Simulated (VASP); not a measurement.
# Sn (Pm-3m) in VASP: single point with PBEsol

Aim: the single point of Sn with PBEsol.

Everything below comes from runs of VASP 6.6.1. Logs are shortened: lines on timing, memory, paths and dates and some standing lists are left out, and cuts for length are marked.

### Step 1. The cell of the first run

Symmetry: Pm-3m, No. 221, cubic system. The conventional cell has a = 3.623 Å, b = 3.623 Å, c = 3.623 Å, α = 90.00°, β = 90.00°, γ = 90.00°. Within 4.8 Å of Sn (site symmetry m-3m) lie 6 Sn at 3.62 Å.

### Step 2. Single point, PBEsol

File INCAR:

```
PREC = Accurate
ENCUT = 500
EDIFF = 1E-6
ISMEAR = 1
SIGMA = 0.1
LREAL = False
LASPH = True
NELM = 120
ALGO = Normal
ISIF = 2
LWAVE = False
LCHARG = True
GGA = PS
LELF = True
LVHAR = True
NBANDS = 13
GGA_COMPAT = False
```

File KPOINTS:

```
Automatic mesh
0
Gamma
  8 8 8
```

File POSCAR:

```
Sn
1.0
    3.6231480000      0.0000000000      0.0000000000
    0.0000000000      3.6231480000      0.0000000000
    0.0000000000      0.0000000000      3.6231480000
Sn
1
Direct
    0.5000000000      0.5000000000      0.5000000000
```

Potentials or basis: VASP PAW PBE potentials, release 64 (Sn_d).

Started as:

```sh
$ cat potpaw_PBE.64/Sn_d/POTCAR > POTCAR
$ mpirun -np 1 vasp_std > vasp.out
```

OUTCAR:

```text
PREC = Accurate
   ENCUT = 500
   EDIFF = 1E-6
   ISMEAR = 1
   LREAL = False
   LASPH = True
   NELM = 120
   ISIF = 2
   GGA = PS

 ion  position               nearest neighbor table
   1  0.500  0.500  0.500-

  LATTYP: Found a simple cubic cell.
 ALAT       =     3.6231480000

  Lattice vectors:

 A1 = (   3.6231480000,   0.0000000000,   0.0000000000)
 A2 = (   0.0000000000,   3.6231480000,   0.0000000000)
 A3 = (   0.0000000000,   0.0000000000,   3.6231480000)

Analysis of symmetry for initial positions (statically):
=====================================================================
 Subroutine PRICEL returns:
 Original cell was already a primitive cell.

 Routine SETGRP: Setting up the symmetry group for a
 simple cubic supercell.

 Subroutine GETGRP returns: Found 48 space group operations
 (whereof 48 operations were pure point group operations)
 out of a pool of 48 trial point group operations.

The static configuration has the point symmetry O_h .

Analysis of symmetry for dynamics (positions and initial velocities):
=====================================================================
 Subroutine PRICEL returns:
 Original cell was already a primitive cell.

 Routine SETGRP: Setting up the symmetry group for a
 simple cubic supercell.

 Subroutine GETGRP returns: Found 48 space group operations
 (whereof 48 operations were pure point group operations)
 out of a pool of 48 trial point group operations.

The dynamic configuration has the point symmetry O_h .

 Subroutine INISYM returns: Found 48 space group operations
 (whereof 48 operations are pure point group operations),
 and found     1 'primitive' translations

----------------------------------------------------------------------------------------

                                     Primitive cell

  volume of cell :      47.5618

  direct lattice vectors                    reciprocal lattice vectors
     3.623148000  0.000000000  0.000000000     0.276003078  0.000000000  0.000000000
     0.000000000  3.623148000  0.000000000     0.000000000  0.276003078  0.000000000
     0.000000000  0.000000000  3.623148000     0.000000000  0.000000000  0.276003078

  length of vectors
     3.623148000  3.623148000  3.623148000     0.276003078  0.276003078  0.276003078

  position of ions in fractional coordinates (direct lattice)
     0.500000000  0.500000000  0.500000000

  ion indices of the primitive-cell ions
   primitive index   ion index
                 1           1
[... 74 lines left out ...]
   EDIFFG = 0.1E-04   stopping-criterion for IOM
   NSW    =      0    number of steps for IOM
   IBRION =     -1    ionic relax: 0-MD 1-quasi-New 2-CG
   NFREE  =      0    steps in history (QN), initial steepest desc. (CG)
   ISIF   =      2    stress and relaxation
   ISYM   =      2    0-nonsym 1-usesym 2-fastsym
   POTIM  = 0.5000    time-step for ionic-motion
   TEBEG  =    0.0;   TEEND  =   0.0 temperature during run
   PSTRESS=    0.0 pullay stress
   NELECT =      14.0000    total number of electrons
   NUPDOWN=      -1.0000    fix difference up-down
   EMIN   =  10.00;   EMAX   =-10.00  energy-range for DOS
   EFERMI =   0.00;   METHOD = LEGACY
   ISMEAR =     1;   SIGMA  =   0.10  broadening in eV -4-tet -1-fermi 0-gaus
   EFERMI_NEDOS =   21; number of points for ismear=-14 and -15
   IALGO  =     38    algorithm
   IMIX   =      4    mixing-type and parameters
     AMIX     =   0.40;   BMIX     =  1.00
     AMIX_MAG =   1.60;   BMIX_MAG =  1.00
  volume/ion in A,a.u.               =      47.56       320.96
  Fermi-wavevector in a.u.,A,eV,Ry     =   1.089009  2.057928 16.135699  1.185940
  Thomas-Fermi vector in A             =   2.225203
   LORBIT       =      0    0 simple, 1 ext, 2 COOP (PROOUT), +10 PAW based schemes
   GGA     = PS    functional components
   LHFCALC =     F    Hartree Fock is set to
   AEXX    =    0.0000 exact exchange contribution
   IVDW    =     0    specifies the selected vdW correction
   LEPSILON=     F    determine dielectric tensor
   LRPA    =     F    only Hartree local field effects (RPA)
 non-spin polarized calculation
 Methfessel and Paxton  Order N= 1 SIGMA  =   0.10
  energy-cutoff  :      500.00
  volume of cell :       47.56
 maximum number of plane-waves:      1231
 NGX is ok and might be reduce to    28
   NGX = 13   NGY = 13   NGZ = 13

 number of electron      13.9999986 magnetization

 Free energy of the ion-electron system (eV)
  ---------------------------------------------------
  ext. energy  EPLUGINS =         0.00000000
  ---------------------------------------------------
  free energy    TOTEN  =        -3.38089243 eV

  energy without entropy =       -3.38177118  energy(sigma->0) =       -3.38118535

 E-fermi :   2.5293     XC(G=0):  -8.0265

 val. band max:        2.4580439625   @ k =   0.5000   0.5000   0.3750
 cond. band min:       2.5318511004   @ k =   0.2500   0.1250   0.0000
 fundamental gap:      0.0738071379
 Fermi energy:         2.5293470424

 k-point     1 :       0.0000    0.0000    0.0000
  band No.  band energies     occupation
      1     -18.8179      2.00000
      2     -18.8179      2.00000
      3     -18.7433      2.00000
      4     -18.7433      2.00000
      5     -18.7433      2.00000
      6      -5.6789      2.00000
      7       5.9851      0.00000
      8       5.9851      0.00000
      9       5.9851      0.00000
     10       8.9659      0.00000
     11       9.5703      0.00000
     12       9.5703      0.00000
     13      18.9600      0.00000
[... 354 lines left out ...]
  band No.  band energies     occupation
      1     -18.7810      2.00000
      2     -18.7743      2.00000
      3     -18.7637      2.00000
      4     -18.7606      2.00000
      5     -18.7196      2.00000
      6      -2.9998      2.00000
      7       1.3015      2.00000
      8       2.2732      2.00176
      9       6.7145      0.00000
     10       6.8161      0.00000
     11      11.6458      0.00000
     12      12.5812      0.00000
     13      14.7991      0.00000

 [... further k-points ...]
[... 5 lines left out ...]
  --------------------------------------------------------------------------------------
  -------------------------------------------------------------------------------------
  Total       -2.4079276     -2.4079276     -2.4079276      0.0000000     -0.0000000      0.0000000
  in kB      -81.1139928    -81.1139928    -81.1139928      0.0000000     -0.0000000      0.0000000
  external PRESSURE =     -81.1139928 kB  Pullay stress =       0.0000000 kB

 VOLUME and BASIS-vectors are now :
 -----------------------------------------------------------------------------
  energy-cutoff  :      500.00
  volume of cell :       47.56
      direct lattice vectors                 reciprocal lattice vectors
     3.623148000  0.000000000  0.000000000     0.276003078  0.000000000  0.000000000
     0.000000000  3.623148000  0.000000000     0.000000000  0.276003078  0.000000000
     0.000000000  0.000000000  3.623148000     0.000000000  0.000000000  0.276003078

 POSITION                                       TOTAL-FORCE (eV/Angst)
 -----------------------------------------------------------------------------------
      1.81157      1.81157      1.81157         0.000000      0.000000      0.000000
 -----------------------------------------------------------------------------------
    total drift:                                0.000000      0.000000      0.000000

  FREE ENERGIE OF THE ION-ELECTRON SYSTEM (eV)
  ---------------------------------------------------
  free  energy   TOTEN  =        -3.3808924317 eV

  energy  without entropy=       -3.3817711781  energy(sigma->0) =       -3.38118535
```

stdout:

```text
POSCAR found type information on POSCAR Sn
 POSCAR found :  1 types and       1 ions
 scaLAPACK will be used
 -----------------------------------------------------------------------------
|                                                                             |
|                                                                             |
|     You enforced a specific xc type in the INCAR file but a different       |
|     I HOPE YOU KNOW WHAT YOU ARE DOING!                                     |
|                                                                             |
 -----------------------------------------------------------------------------

 LDA part: xc-table for (Slater+PW92), standard interpolation
 POSCAR, INCAR and KPOINTS ok, starting setup
 FFT: planning ... GRIDC
 FFT: planning ... GRID_SOFT
 FFT: planning ... GRID
 WAVECAR not read
 entering main loop
```

It took 26 s on 1 thread of Intel Xeon 8259CL, shared host; peak memory 0.16 GiB.

Results:

* Free energy: -3.3809 eV
* Pressure: -8.1 GPa
* Band gap on the k mesh: zero (band 7 reaches 5.99 eV, above the bottom of band 8 at 1.45 eV)

Levels at points of the mesh, in eV from the Fermi level:
| k point | band 3 | band 4 | band 5 | band 6 | band 7 | band 8 | band 9 | band 10 | band 11 | band 12 |
| --- | --- | --- | --- | --- | --- | --- | --- | --- | --- | --- |
| (0.00, 0.00, 0.00) | -21.27 | -21.27 | -21.27 | -8.21 | 3.46 | 3.46 | 3.46 | 6.44 | 7.04 | 7.04 |
| (0.50, 0.00, 0.00) | -21.29 | -21.28 | -21.27 | -6.79 | -2.47 | 4.63 | 4.63 | 8.76 | 9.10 | 9.33 |
| (0.50, 0.50, 0.00) | -21.29 | -21.29 | -21.24 | -5.36 | -1.08 | -1.08 | 3.40 | 5.75 | 11.05 | 11.73 |
| (0.50, 0.50, 0.50) | -21.31 | -21.24 | -21.24 | -3.91 | 0.18 | 0.18 | 0.18 | 5.41 | 5.41 | 5.41 |

Caveat: the PAW data sets were made with another functional, which shifts forces and pressure a little; spin-orbit coupling is left out, which moves the levels of the heavy elements.
